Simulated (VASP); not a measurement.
## TaN: single point with r2SCAN

TaN:

```
CELL_PARAMETERS angstrom
0.00000 2.17900 2.17900
2.17900 0.00000 2.17900
2.17900 2.17900 0.00000
ATOMIC_POSITIONS crystal
Ta 0.50000 0.50000 0.50000
N 0.00000 0.00000 0.00000
```

| Item | Value |
| --- | --- |
| Program | VASP 6.6.1 |
| Task | single point |
| Functional | r2SCAN |
| Potentials or basis | VASP PAW PBE potentials, release 64 (Ta_sv_GW, N) |
| Cutoff | 770 eV |
| k mesh | 13 × 13 × 13 |
| Occupations | fermi-dirac, width 0.1 eV |
| Spin | no spin polarisation |

```yaml
Pressure: 9.9 GPa
Band_gap_on_the_k_mesh: zero (bands 9 and 10 overlap by 4.14 eV)
```

Levels at points of the mesh, in eV from the Fermi level:
```tsv
k point	band 6	band 7	band 8	band 9	band 10	band 11	band 12	band 13
(0.00, 0.00, 0.00)	-4.26	-4.26	-4.26	-2.26	-2.26	-2.26	0.15	0.15
```

Run time: 2.8 min on 1 thread of Intel(R) Xeon(R) Platinum 8375C CPU @ 2.90GHz (Ice Lake), on a shared host, peak memory 0.22 GiB.

Caveat: the cell stands under pressure; the PAW data sets were made with another functional, which shifts forces and pressure a little; spin-orbit coupling is left out, which moves the levels of the heavy elements.
